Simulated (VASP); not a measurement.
# Sc (I4/mmm) in VASP: further runs

Aim: see how the results for Sc move with the level of theory and the settings. Levels: PBE, LDA. Tasks: single point.

Everything below comes from runs of VASP 6.6.1. Logs are shortened: lines on timing, memory, paths and dates and some standing lists are left out, and cuts for length are marked.

### 1 The cell of the first run

Symmetry: I4/mmm, No. 139, tetragonal system. Conventional cell: a = 3.834 Å, b = 3.834 Å, c = 3.435 Å, α = 90.00°, β = 90.00°, γ = 90.00°. Within 4.2 Å of Sc (site symmetry 4/mmm) lie 14 Sc at 3.21 to 3.83 Å.

### 2 Single point, PBE

INCAR

```
SYSTEM = Sc
ALGO = Normal ; EDIFF = 1E-6
ENCUT = 500 ; GGA = PE
GGA_COMPAT = .FALSE. ; ISIF = 2
ISMEAR = 0 ; LASPH = .TRUE.
LCHARG = .FALSE. ; LREAL = .FALSE.
LWAVE = .FALSE. ; NBANDS = 12
NELM = 120 ; PREC = Accurate
SIGMA = 0.05
```

KPOINTS

```
k-points
0
G
  10 10 10
  0 0 0
```

POSCAR

```
Sc
1.0
    3.2095971400      0.0000000000      0.0000000000
   -1.3712604688      2.9019232464      0.0000000000
   -0.9191683359     -1.4509616237      2.7113379977
Sc
1
Direct
    0.0000000000      0.0000000000      0.0000000000
```

Potentials or basis: VASP PAW PBE potentials, release 64 (Sc_sv).

Command:

```bash
> cat potpaw_PBE.64/Sc_sv/POTCAR > POTCAR
> mpirun -np 1 vasp_std > vasp.out
```

OUTCAR:

```text
SYSTEM = Sc
   EDIFF = 1E-6
   ENCUT = 500
   GGA = PE
   ISIF = 2
   ISMEAR = 0
   LASPH = .TRUE.
   LREAL = .FALSE.
   NELM = 120
   PREC = Accurate

 ion  position               nearest neighbor table
   1  0.000  0.000  0.000-

  LATTYP: Found a body centered tetragonal cell.
 ALAT       =     3.8344109688
 C/A-ratio  =     0.8958888406

  Lattice vectors:

 A1 = (   3.2095971400,   0.0000000000,   0.0000000000)
 A2 = (  -1.3712604688,   2.9019232464,   0.0000000000)
 A3 = (  -0.9191683359,  -1.4509616237,   2.7113379977)

Analysis of symmetry for initial positions (statically):
=====================================================================
 Subroutine PRICEL returns:
 Original cell was already a primitive cell.

 Routine SETGRP: Setting up the symmetry group for a
 body centered tetragonal supercell.

 Subroutine GETGRP returns: Found 16 space group operations
 (whereof 16 operations were pure point group operations)
 out of a pool of 16 trial point group operations.

The static configuration has the point symmetry D_4h.

Analysis of symmetry for dynamics (positions and initial velocities):
=====================================================================
 Subroutine PRICEL returns:
 Original cell was already a primitive cell.

 Routine SETGRP: Setting up the symmetry group for a
 body centered tetragonal supercell.

 Subroutine GETGRP returns: Found 16 space group operations
 (whereof 16 operations were pure point group operations)
 out of a pool of 16 trial point group operations.

The dynamic configuration has the point symmetry D_4h.

 Subroutine INISYM returns: Found 16 space group operations
 (whereof 16 operations are pure point group operations),
 and found     1 'primitive' translations

----------------------------------------------------------------------------------------

                                     Primitive cell

  volume of cell :      25.2534

  direct lattice vectors                    reciprocal lattice vectors
     3.209597140  0.000000000  0.000000000     0.311565582  0.147225660  0.184410797
    -1.371260469  2.901923246  0.000000000     0.000000000  0.344599052  0.184410797
    -0.919168336 -1.450961624  2.711337998     0.000000000  0.000000000  0.368821593

  length of vectors
     3.209597140  3.209597140  3.209597140     0.390839927  0.390839927  0.368821593

  position of ions in fractional coordinates (direct lattice)
[... 78 lines left out ...]
   LREAL  =      F    real-space projection
   EDIFFG = 0.1E-04   stopping-criterion for IOM
   NSW    =      0    number of steps for IOM
   IBRION =     -1    ionic relax: 0-MD 1-quasi-New 2-CG
   NFREE  =      0    steps in history (QN), initial steepest desc. (CG)
   ISIF   =      2    stress and relaxation
   ISYM   =      2    0-nonsym 1-usesym 2-fastsym
   POTIM  = 0.5000    time-step for ionic-motion
   TEBEG  =    0.0;   TEEND  =   0.0 temperature during run
   PSTRESS=    0.0 pullay stress
   NELECT =      11.0000    total number of electrons
   NUPDOWN=      -1.0000    fix difference up-down
   EMIN   =  10.00;   EMAX   =-10.00  energy-range for DOS
   EFERMI =   0.00;   METHOD = LEGACY
   ISMEAR =     0;   SIGMA  =   0.05  broadening in eV -4-tet -1-fermi 0-gaus
   EFERMI_NEDOS =   21; number of points for ismear=-14 and -15
   IALGO  =     38    algorithm
   IMIX   =      4    mixing-type and parameters
     AMIX     =   0.40;   BMIX     =  1.00
     AMIX_MAG =   1.60;   BMIX_MAG =  1.00
  volume/ion in A,a.u.               =      25.25       170.42
  Fermi-wavevector in a.u.,A,eV,Ry     =   1.240983  2.345117 20.953486  1.540038
  Thomas-Fermi vector in A             =   2.375400
   LORBIT       =      0    0 simple, 1 ext, 2 COOP (PROOUT), +10 PAW based schemes
   GGA     = PE    functional components
   LHFCALC =     F    Hartree Fock is set to
   AEXX    =    0.0000 exact exchange contribution
   IVDW    =     0    specifies the selected vdW correction
   LEPSILON=     F    determine dielectric tensor
   LRPA    =     F    only Hartree local field effects (RPA)
 non-spin polarized calculation
 Gauss-broadening in eV      SIGMA  =   0.05
  energy-cutoff  :      500.00
  volume of cell :       25.25
 maximum number of plane-waves:       651
   NGX = 11   NGY = 11   NGZ = 11

 number of electron      11.0000004 magnetization

 Free energy of the ion-electron system (eV)
  ---------------------------------------------------
  ext. energy  EPLUGINS =         0.00000000
  ---------------------------------------------------
  free energy    TOTEN  =        -6.14026987 eV

  energy without entropy =       -6.13707559  energy(sigma->0) =       -6.13867273

 E-fermi :   3.6443     XC(G=0):  -9.7842

 val. band max:        3.6438956037   @ k =  -0.2000  -0.4000   0.1000
 cond. band min:       3.6585648266   @ k =  -0.4000   0.4000   0.1000
 fundamental gap:      0.0146692229
 Fermi energy:         3.6443114641

 k-point     1 :       0.0000    0.0000    0.0000
  band No.  band energies     occupation
      1     -45.9971      2.00000
      2     -24.4275      2.00000
      3     -24.4275      2.00000
      4     -24.3989      2.00000
      5      -1.5372      2.00000
      6       4.6594      0.00000
      7       5.3469      0.00000
      8       5.3469      0.00000
      9       5.9824      0.00000
     10       6.7555      0.00000
     11      17.0439      0.00000
     12      17.0439      0.00000
[... 331 lines left out ...]
 k-point    24 :       0.4000    0.3000    0.0000
  band No.  band energies     occupation
      1     -45.9338      2.00000
      2     -24.6989      2.00000
      3     -24.6252      2.00000
      4     -24.4642      2.00000
      5       2.9003      2.00000
      6       3.4197      2.00000
      7       3.7516      0.00241
      8       6.4316      0.00000
      9       6.6070      0.00000
     10       9.0359      0.00000
     11      10.2853      0.00000
     12      11.3434      0.00000

 [... further k-points ...]
[... 5 lines left out ...]
  --------------------------------------------------------------------------------------
  -------------------------------------------------------------------------------------
  Total       -0.1424295     -0.0877273     -0.1790969      0.0578816      0.0000000      0.0000000
  in kB       -9.0362965     -5.5657706    -11.3626214      3.6722417      0.0000000      0.0000000
  external PRESSURE =      -8.6548962 kB  Pullay stress =       0.0000000 kB

 VOLUME and BASIS-vectors are now :
 -----------------------------------------------------------------------------
  energy-cutoff  :      500.00
  volume of cell :       25.25
      direct lattice vectors                 reciprocal lattice vectors
     3.209597140  0.000000000  0.000000000     0.311565582  0.147225660  0.184410797
    -1.371260469  2.901923246  0.000000000     0.000000000  0.344599052  0.184410797
    -0.919168336 -1.450961624  2.711337998     0.000000000  0.000000000  0.368821593

 POSITION                                       TOTAL-FORCE (eV/Angst)
 -----------------------------------------------------------------------------------
      0.00000      0.00000      0.00000         0.000000      0.000000      0.000000
 -----------------------------------------------------------------------------------
    total drift:                                0.000000      0.000000      0.000000

  FREE ENERGIE OF THE ION-ELECTRON SYSTEM (eV)
  ---------------------------------------------------
  free  energy   TOTEN  =        -6.1402698651 eV

  energy  without entropy=       -6.1370755863  energy(sigma->0) =       -6.13867273
```

stdout:

```text
POSCAR found type information on POSCAR Sc
 POSCAR found :  1 types and       1 ions
 scaLAPACK will be used
 LDA part: xc-table for (Slater+PW92), standard interpolation
 POSCAR, INCAR and KPOINTS ok, starting setup
 FFT: planning ... GRIDC
 FFT: planning ... GRID_SOFT
 FFT: planning ... GRID
 WAVECAR not read
 entering main loop
```

It took 25 s on 1 thread of Intel Xeon 8259CL, shared host; peak memory 0.15 GiB.

What came out:

| Quantity | Value |
| --- | --- |
| Free energy | -6.1403 eV |
| Pressure | -0.9 GPa |
| Band gap on the k mesh | zero (an odd number of electrons rules out a gap without spin polarisation) |

Stress tensor (GPa, compression positive):
```
-0.90  0.37  0.00
 0.37 -0.56  0.00
 0.00  0.00 -1.14
```

### 3 Single point, LDA

INCAR

```
SYSTEM = Sc
PREC = Accurate
ENCUT = 500
EDIFF = 1E-6
ISMEAR = 1
SIGMA = 0.05
LREAL = .False.
LASPH = .True.
NELM = 120
ALGO = Normal
ISIF = 2
LWAVE = .False.
LCHARG = .False.
GGA = CA
NBANDS = 12
GGA_COMPAT = .False.
```

KPOINTS

```
regular mesh
0
Gamma
  10 10 10
  0 0 0
```

POSCAR

```
Sc
1.0
   -1.9172054850      1.9172054850      1.7176030000
    1.9172054850     -1.9172054850      1.7176030000
    1.9172054850      1.9172054850     -1.7176030000
Sc
1
Direct
    0.0000000000      0.0000000000      0.0000000000
```

Potentials or basis: VASP PAW LDA potentials, release 64 (Sc_sv).

Command:

```bash
> cat potpaw_LDA.64/Sc_sv/POTCAR > POTCAR
> mpirun -np 1 vasp_std > vasp.out
```

Wall time 9.3 s (1 thread of Intel Xeon Platinum 8488C (Sapphire Rapids), shared host); peak memory 0.14 GiB.

It converged, with:

```
Free energy            : -6.5577 eV
Pressure               : -5.5 GPa
Band gap on the k mesh : zero (an odd number of electrons rules out a gap without spin polarisation)
```

Stress tensor (GPa, compression positive):
```
-5.64  0.00  0.00
 0.00 -5.64  0.00
 0.00  0.00 -5.36
```

Levels at points of the mesh, in eV from the Fermi level:
| k point | band 3 | band 4 | band 5 | band 6 | band 7 | band 8 |
| --- | --- | --- | --- | --- | --- | --- |
| (0.00, 0.00, 0.00) | -27.78 | -27.75 | -5.14 | 0.95 | 1.64 | 1.64 |
| (0.50, 0.00, 0.00) | -27.90 | -27.79 | -1.70 | 0.00 | 0.72 | 2.70 |
| (0.50, 0.50, 0.00) | -27.85 | -27.76 | -1.84 | 0.15 | 0.80 | 2.20 |
| (0.50, 0.50, 0.50) | -28.06 | -27.96 | -1.27 | -1.06 | 3.69 | 3.69 |

Caveat: the cell stands under tension.
